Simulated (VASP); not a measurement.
# ScSnHg (P1) in VASP: a series of runs

The runs below take ScSnHg through single point, with PBE.

All numbers are computed with VASP 6.6.1; they aren't measurements. Logs are shortened: lines on timing, memory, paths and dates and some standing lists are left out, and cuts for length are marked.

### Step 1. The cell of the first run

The typed cell holds 9 atoms: a = 7.323 Å, b = 7.323 Å, c = 4.487 Å, α = 90.00°, β = 90.00°, γ = 60.00°.

### Step 2. Single point, PBE

The input, INCAR:

```
SYSTEM = ScSnHg
PREC = Accurate
ENCUT = 400
EDIFF = 1E-6
ISMEAR = 0
SIGMA = 0.1
LREAL = .FALSE.
LASPH = .TRUE.
NELM = 120
ALGO = Normal
ISIF = 2
LWAVE = .FALSE.
LCHARG = .FALSE.
GGA = PE
NBANDS = 66
GGA_COMPAT = .FALSE.
```

The input, KPOINTS:

```
regular mesh
0
G
  3 3 3
  0 0 0
```

The input, POSCAR:

```
ScSnHg
1.0
    3.6615781900      6.3420394700      0.0000000000
   -3.6615790000      6.3420399300      0.0000000000
    0.0000000000      0.0000000000      4.4867530000
Sc Hg Sn
3 3 3
Direct
    0.5660756185      0.4381421617      0.4995008640
    0.4445862638     -0.0016885155      0.4942500735
    0.0012022707      0.5663204886      0.4945186419
    0.2420501220      0.7577745687     -0.0012371976
    0.7562692035     -0.0010867384      0.0008427030
   -0.0014322496      0.2431990969      0.0023850210
    0.6660679206      0.6706925540      0.0032355247
    0.3295199089      0.3335705475     -0.0025053753
    0.0039865423     -0.0017022612      0.5043319746
```

Potentials or basis: VASP PAW PBE potentials, release 64 (Sc_sv, Hg, Sn_d).

On the command line:

```sh
$ cat potpaw_PBE.64/Sc_sv/POTCAR potpaw_PBE.64/Hg/POTCAR potpaw_PBE.64/Sn_d/POTCAR > POTCAR
$ mpirun -np 1 vasp_std > vasp.out
```

OUTCAR:

```text
SYSTEM = ScSnHg
   PREC = Accurate
   ENCUT = 400
   EDIFF = 1E-6
   ISMEAR = 0
   LREAL = .FALSE.
   LASPH = .TRUE.
   NELM = 120
   ISIF = 2
   GGA = PE

 ion  position               nearest neighbor table
   1  0.566  0.438  0.500-   7 3.11   7 3.13   8 3.15   8 3.16   9 3.21   4 3.25   4 3.26   6 3.54
                             6 3.56   5 3.58   5 3.59
   2  0.445  0.998  0.494-   7 3.06   8 3.10   7 3.12   8 3.13   5 3.18   5 3.22   9 3.23   4 3.59
                             6 3.59   4 3.61   6 3.64
   3  0.001  0.566  0.495-   8 3.09   7 3.10   8 3.11   7 3.15   9 3.17   6 3.24   6 3.29   5 3.53
                             4 3.54   4 3.56   5 3.57
   4  0.242  0.758  0.999-   9 2.83   7 2.84   8 2.84   9 2.87   6 3.08   5 3.08   1 3.25   1 3.26
                             3 3.54   3 3.56   2 3.59   2 3.61
   5  0.756  0.999  0.001-   7 2.79   8 2.85   9 2.87   9 2.90   4 3.08   6 3.09   2 3.18   2 3.22
                             3 3.53   3 3.57   1 3.58   1 3.59
   6  0.999  0.243  0.002-   8 2.81   7 2.85   9 2.85   9 2.87   4 3.08   5 3.09   3 3.24   3 3.29
                             1 3.54   1 3.56   2 3.59   2 3.64
   7  0.666  0.671  0.003-   5 2.79   4 2.84   6 2.85   2 3.06   3 3.10   1 3.11   2 3.12   1 3.13
                             3 3.15
   8  0.330  0.334  0.997-   6 2.81   4 2.84   5 2.85   3 3.09   2 3.10   3 3.11   2 3.13   1 3.15
                             1 3.16
   9  0.004  0.998  0.504-   4 2.83   6 2.85   4 2.87   6 2.87   5 2.87   5 2.90   3 3.17   1 3.21
                             2 3.23

  LATTYP: Found a hexagonal cell.
 ALAT       =     7.3231571912
 C/A-ratio  =     0.6126801437

  Lattice vectors:

 A1 = (   3.6615790000,  -6.3420399300,   0.0000000000)
 A2 = (   3.6615781900,   6.3420394700,   0.0000000000)
 A3 = (   0.0000000000,   0.0000000000,   4.4867530000)

Analysis of symmetry for initial positions (statically):
=====================================================================
 Subroutine PRICEL returns:
 Original cell was already a primitive cell.

 Routine SETGRP: Setting up the symmetry group for a
 hexagonal supercell.

 Subroutine GETGRP returns: Found  1 space group operations
 (whereof  1 operations were pure point group operations)
 out of a pool of 24 trial point group operations.

The static configuration has the point symmetry C_1 .

Analysis of symmetry for dynamics (positions and initial velocities):
=====================================================================
 Subroutine PRICEL returns:
 Original cell was already a primitive cell.

 Routine SETGRP: Setting up the symmetry group for a
 hexagonal supercell.

 Subroutine GETGRP returns: Found  1 space group operations
 (whereof  1 operations were pure point group operations)
 out of a pool of 24 trial point group operations.

The dynamic configuration has the point symmetry C_1 .

 Subroutine INISYM returns: Found  1 space group operations
 (whereof  1 operations are pure point group operations),
 and found     1 'primitive' translations

----------------------------------------------------------------------------------------

                                     Primitive cell

  volume of cell :     208.3817

  direct lattice vectors                    reciprocal lattice vectors
     3.661578190  6.342039470  0.000000000     0.136553130  0.078838998  0.000000000
    -3.661579000  6.342039930  0.000000000    -0.136553120  0.078838981  0.000000000
     0.000000000  0.000000000  4.486753000     0.000000000  0.000000000  0.222878326

  length of vectors
     7.323156388  7.323157191  4.486753000     0.157677979  0.157677961  0.222878326

  position of ions in fractional coordinates (direct lattice)
     0.566075619  0.438142162  0.499500864
     0.444586264  0.998311485  0.494250073
     0.001202271  0.566320489  0.494518642
     0.242050122  0.757774569  0.998762802
     0.756269203  0.998913262  0.000842703
     0.998567750  0.243199097  0.002385021
     0.666067921  0.670692554  0.003235525
     0.329519909  0.333570548  0.997494625
     0.003986542  0.998297739  0.504331975

  ion indices of the primitive-cell ions
   primitive index   ion index
                 1           1
                 2           2
                 3           3
                 4           4
                 5           5
                 6           6
                 7           7
                 8           8
                 9           9

----------------------------------------------------------------------------------------

 KPOINTS: regular mesh

Automatic generation of k-mesh.
 Grid dimensions read from file:
 generate k-points for:    3    3    3

 Generating k-lattice:

  Cartesian coordinates                     Fractional coordinates (reciprocal lattice)
     0.045517710  0.026279666  0.000000000     0.333333333  0.000000000  0.000000000
    -0.045517707  0.026279660  0.000000000    -0.000000000  0.333333333  0.000000000
     0.000000000  0.000000000  0.074292775     0.000000000  0.000000000  0.333333333

  Length of vectors
     0.052559326  0.052559320  0.074292775

  Shift w.r.t. Gamma in fractional coordinates (k-lattice)
     0.000000000  0.000000000  0.000000000

 Subroutine IBZKPT returns following result:
 ===========================================

 Found     14 irreducible k-points:

 Following reciprocal coordinates:
            Coordinates               Weight
  0.000000  0.000000  0.000000      1.000000
  0.333333  0.000000  0.000000      2.000000
  0.333333  0.333333  0.000000      2.000000
  0.000000  0.333333  0.000000      2.000000
 -0.333333  0.333333  0.000000      2.000000
  0.000000  0.000000  0.333333      2.000000
  0.333333  0.000000  0.333333      2.000000
  0.333333  0.333333  0.333333      2.000000
  0.000000  0.333333  0.333333      2.000000
 -0.333333 -0.000000  0.333333      2.000000
 -0.333333 -0.333333  0.333333      2.000000
  0.000000 -0.333333  0.333333      2.000000
 -0.333333  0.333333  0.333333      2.000000
  0.333333 -0.333333  0.333333      2.000000
   k-points           NKPTS =     14   k-points in BZ     NKDIM =     14   number of bands    NBANDS=     66
   number of dos      NEDOS =    301   number of ions     NIONS =      9
   total plane-waves  NPLWV =  69120
   dimension x,y,z NGX =    48 NGY =   48 NGZ =   30
   dimension x,y,z NGXF=    96 NGYF=   96 NGZF=   60
   ions per type =               3   3   3
   NGX,Y,Z   is equivalent  to a cutoff of  10.90, 10.90, 11.12 a.u.
   NGXF,Y,Z  is equivalent  to a cutoff of  21.79, 21.79, 22.23 a.u.
 SYSTEM =  ScSnHg
   PREC   = accura    normal or accurate (medium, high low for compatibility)
   ISTART =      0    job   : 0-new  1-cont  2-samecut
   ICHARG =      2    charge: 1-file 2-atom 10-const
   ISPIN  =      1    spin polarized calculation?
   LNONCOLLINEAR =      F non collinear calculations
   LSORBIT =      F    spin-orbit coupling
   LASPH  =      T    aspherical Exc in radial PAW
   ENCUT  =  400.0 eV  29.40 Ry    5.42 a.u.  11.94 11.94  7.32*2*pi/ulx,y,z
   NELM   =    120;   NELMIN=  2; NELMDL= -5     # of ELM steps
   EDIFF  = 0.1E-05   stopping-criterion for ELM
   LREAL  =      F    real-space projection
   EDIFFG = 0.1E-04   stopping-criterion for IOM
   NSW    =      0    number of steps for IOM
   IBRION =     -1    ionic relax: 0-MD 1-quasi-New 2-CG
   NFREE  =      0    steps in history (QN), initial steepest desc. (CG)
   ISIF   =      2    stress and relaxation
   ISYM   =      2    0-nonsym 1-usesym 2-fastsym
   POTIM  = 0.5000    time-step for ionic-motion
   TEBEG  =    0.0;   TEEND  =   0.0 temperature during run
   PSTRESS=    0.0 pullay stress
   NELECT =     111.0000    total number of electrons
   NUPDOWN=      -1.0000    fix difference up-down
   EMIN   =  10.00;   EMAX   =-10.00  energy-range for DOS
   EFERMI =   0.00;   METHOD = LEGACY
   ISMEAR =     0;   SIGMA  =   0.10  broadening in eV -4-tet -1-fermi 0-gaus
   EFERMI_NEDOS =   21; number of points for ismear=-14 and -15
   IALGO  =     38    algorithm
   IMIX   =      4    mixing-type and parameters
     AMIX     =   0.40;   BMIX     =  1.00
     AMIX_MAG =   1.60;   BMIX_MAG =  1.00
  volume/ion in A,a.u.               =      23.15       156.25
  Fermi-wavevector in a.u.,A,eV,Ry     =   1.327077  2.507811 23.961661  1.761132
  Thomas-Fermi vector in A             =   2.456416
   LORBIT       =      0    0 simple, 1 ext, 2 COOP (PROOUT), +10 PAW based schemes
   GGA     = PE    functional components
   LHFCALC =     F    Hartree Fock is set to
   AEXX    =    0.0000 exact exchange contribution
   IVDW    =     0    specifies the selected vdW correction
   LEPSILON=     F    determine dielectric tensor
   LRPA    =     F    only Hartree local field effects (RPA)
 non-spin polarized calculation
 Gauss-broadening in eV      SIGMA  =   0.10
  energy-cutoff  :      400.00
  volume of cell :      208.38
 maximum number of plane-waves:      3801
   NGX = 23   NGY = 23   NGZ = 15

 number of electron     111.0000005 magnetization

 Free energy of the ion-electron system (eV)
  ---------------------------------------------------
  ext. energy  EPLUGINS =         0.00000000
  ---------------------------------------------------
  free energy    TOTEN  =       -32.47125167 eV

  energy without entropy =      -32.41181624  energy(sigma->0) =      -32.44153395

 E-fermi :   6.3444     XC(G=0): -10.7015

 val. band max:        6.3401773735   @ k =   0.3333   0.3333   0.3333
 cond. band min:       6.3504394421   @ k =  -0.3333  -0.0000   0.3333
 fundamental gap:      0.0102620686
 Fermi energy:         6.3444434891

 k-point     1 :       0.0000    0.0000    0.0000
  band No.  band energies     occupation
      1     -44.1435      2.00000
      2     -44.1072      2.00000
      3     -44.0995      2.00000
      4     -22.8329      2.00000
      5     -22.8070      2.00000
      6     -22.7843      2.00000
[... 58 lines left out ...]
     65       8.2226      0.00000
     66       8.2446      0.00000

 k-point     2 :       0.3333    0.0000    0.0000
  band No.  band energies     occupation
      1     -44.1436      2.00000
      2     -44.1070      2.00000
      3     -44.0999      2.00000
      4     -22.8322      2.00000
      5     -22.8038      2.00000
      6     -22.7876      2.00000
[... 886 lines left out ...]
     65       7.8536      0.00000
     66       8.2128      0.00000

------------------------ aborting loop because EDIFF is reached ----------------------------------------

  FORCE on cell =-STRESS in cart. coord.  units (eV):
  Direction    XX          YY          ZZ          XY          YZ          ZX
  --------------------------------------------------------------------------------------
  -------------------------------------------------------------------------------------
  Total        4.2358474      4.6302364      3.6357707     -0.1506845     -0.0284503     -0.0152744
  in kB       32.5680242     35.6003505     27.9542341     -1.1585634     -0.2187452     -0.1174401
  external PRESSURE =      32.0408696 kB  Pullay stress =       0.0000000 kB

 VOLUME and BASIS-vectors are now :
 -----------------------------------------------------------------------------
  energy-cutoff  :      400.00
  volume of cell :      208.38
      direct lattice vectors                 reciprocal lattice vectors
     3.661578190  6.342039470  0.000000000     0.136553130  0.078838998  0.000000000
    -3.661579000  6.342039930  0.000000000    -0.136553120  0.078838981  0.000000000
     0.000000000  0.000000000  4.486753000     0.000000000  0.000000000  0.222878326

 POSITION                                       TOTAL-FORCE (eV/Angst)
 -----------------------------------------------------------------------------------
      0.46844      6.36879      2.24114         0.196747     -0.034238      0.000715
     -2.02751      9.15091      2.21758        -0.202485     -0.198653      0.112418
     -2.06923      3.59925      2.21878        -0.069945      0.155539      0.100153
     -1.88837      6.34093      4.48120         0.881326     -0.016056      0.085194
     -0.88846     11.13144      0.00378        -0.435038     -0.377038      0.023143
      2.76584      7.87533      0.01070        -0.496162      0.573076      0.017796
     -0.01693      8.47779      0.01452         0.144377     -0.218645     -0.145713
     -0.01483      4.20535      4.47551         0.088758      0.169776     -0.048334
     -3.64075      6.35653      2.26281        -0.107578     -0.053761     -0.145372
 -----------------------------------------------------------------------------------
    total drift:                                0.000152      0.000017      0.000048

  FREE ENERGIE OF THE ION-ELECTRON SYSTEM (eV)
  ---------------------------------------------------
  free  energy   TOTEN  =       -32.4712516670 eV

  energy  without entropy=      -32.4118162419  energy(sigma->0) =      -32.44153395
```

Wall time 3.1 min (1 thread of Intel Xeon 8481C, shared host); peak memory 0.31 GiB.

What came out:

```yaml
Free_energy: -32.4713 eV
Pressure: 3.2 GPa
Largest_force: 0.886 eV/Å
Band_gap_on_the_k_mesh: zero (an odd number of electrons rules out a gap without spin polarisation)
```

Forces on the atoms (eV/Å):
```
Sc   0.197 -0.034  0.001
Sc  -0.202 -0.199  0.112
Sc  -0.070  0.156  0.100
Hg   0.881 -0.016  0.085
Hg  -0.435 -0.377  0.023
Hg  -0.496  0.573  0.018
Sn   0.144 -0.219 -0.146
Sn   0.089  0.170 -0.048
Sn  -0.108 -0.054 -0.145
```

Stress tensor (GPa, compression positive):
```
 3.26 -0.12 -0.01
-0.12  3.56 -0.02
-0.01 -0.02  2.80
```

Caveat: the k points lie up to 0.47 Å⁻¹ apart, too coarse for converged energies and pressures of a metal; spin-orbit coupling is left out, which moves the levels of the heavy elements.

### Step 3. Single point, PBE

The input, INCAR:

```
ALGO = Normal
EDIFF = 1E-6
ENCUT = 400
GGA = PE
GGA_COMPAT = False
ISIF = 2
ISMEAR = 0
LASPH = True
LCHARG = False
LREAL = False
LWAVE = False
NBANDS = 66
NELM = 120
PREC = Accurate
SIGMA = 0.1
```

The input, KPOINTS:

```
k-points
0
Gamma
  3 3 3
```

The input, POSCAR:

```
ScSnHg
1.0
    3.6615781900      6.3420394700      0.0000000000
   -3.6615790000      6.3420399300      0.0000000000
    0.0000000000      0.0000000000      4.4867530000
Sc Hg Sn
3 3 3
Direct
    0.5694333521      0.4369201765      0.5029467858
    0.4456514160     -0.0013883341      0.4912996102
    0.0076315651      0.5709341714      0.4922294586
    0.2439695069      0.7561088878     -0.0014282043
    0.7529452714     -0.0005956490      0.0021164526
   -0.0018384190      0.2447194189      0.0061153355
    0.6669544591      0.6727266846      0.0053198828
    0.3259719634      0.3332266850     -0.0023099110
    0.0063050326     -0.0028656025      0.5061546735
```

Potentials or basis: VASP PAW PBE potentials, release 64 (Sc_sv, Hg, Sn_d).

On the command line:

```sh
$ cat potpaw_PBE.64/Sc_sv/POTCAR potpaw_PBE.64/Hg/POTCAR potpaw_PBE.64/Sn_d/POTCAR > POTCAR
$ mpirun -np 1 vasp_std > vasp.out
```

Wall time 3 min (1 thread of Intel Xeon 8481C, shared host); peak memory 0.31 GiB.

The run converged. Its results:

| Quantity | Value |
| --- | --- |
| Free energy | -32.4845 eV |
| Pressure | 3.2 GPa |
| Largest force | 0.853 eV/Å |
| Band gap on the k mesh | zero (an odd number of electrons rules out a gap without spin polarisation) |

Forces on the atoms (eV/Å):
```
Sc   0.215 -0.016 -0.041
Sc  -0.227 -0.229  0.201
Sc  -0.121  0.072  0.162
Hg   0.845 -0.022  0.118
Hg  -0.413 -0.079  0.001
Hg  -0.535  0.367 -0.010
Sn   0.248 -0.367 -0.202
Sn   0.173  0.357 -0.090
Sn  -0.185 -0.082 -0.139
```

Stress tensor (GPa, compression positive):
```
 3.27 -0.20 -0.05
-0.20  3.87 -0.08
-0.05 -0.08  2.39
```

Levels at points of the mesh, in eV from the Fermi level:
| k point | band 52 | band 53 | band 54 | band 55 | band 56 | band 57 | band 58 | band 59 |
| --- | --- | --- | --- | --- | --- | --- | --- | --- |
| (0.00, 0.00, 0.00) | -1.36 | -0.26 | -0.14 | -0.02 | 0.02 | 0.05 | 0.07 | 0.08 |

Caveat: the k points lie up to 0.47 Å⁻¹ apart, too coarse for converged energies and pressures of a metal; spin-orbit coupling is left out, which moves the levels of the heavy elements.
